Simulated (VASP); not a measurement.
Input of a VASP 6.6.1 run:

File INCAR:

```
SYSTEM = PbS
PREC = Accurate
ENCUT = 600
EDIFF = 1E-6
ISMEAR = 0
SIGMA = 0.1
LREAL = .FALSE.
LASPH = .TRUE.
NELM = 80
ALGO = Normal
ISIF = 4
LWAVE = .FALSE.
LCHARG = .FALSE.
GGA = PE
IVDW = 12
IBRION = 2
NSW = 50
EDIFFG = -0.01
```

The input KPOINTS:

```
Automatic mesh
0
G
  12 12 12
  0 0 0
```

File POSCAR:

```
PbS
1.0
    3.7942509371      0.0000000000      0.0000000000
   -1.8971254686      3.2859176999      0.0000000000
    0.0000000000      0.0000000000      3.7037412651
Pb S
1 1
Direct
    0.0000000000      0.0000000000      0.0000000000
    0.6666666667      0.3333333333      0.5000000000
```

Potentials or basis: VASP PAW PBE potentials, release 64 (Pb_d, S).

The run is started by

```sh
$ cat potpaw_PBE.64/Pb_d/POTCAR potpaw_PBE.64/S/POTCAR > POTCAR
$ mpirun -np 1 vasp_std > vasp.out
```

Problem. Estimate the dispersion energy per atom.

Solution. -0.394 eV.

Problem. Predict the band gap on the k mesh.

Solution. Zero (bands 10 and 11 overlap by 1.77 eV).

Final structure:
```
Pb S
1.0
     3.77793    0.00000    0.00000
    -1.88896    3.27178    0.00000
     0.00000    0.00000    3.73581
Pb S
1 1
Cartesian
  0.0000 0.0000 0.0000
  1.8890 1.0906 1.8679
```

Caveat: spin-orbit coupling is left out, which moves the levels of the heavy elements.

The PBE+D3(BJ) cell relaxation behind this (2 atoms in its input) took 2.8 min (wall time) on one MPI rank of Intel Xeon Platinum 8259CL (Skylake/Cascade Lake). The host was shared with other jobs, which can slow a run.
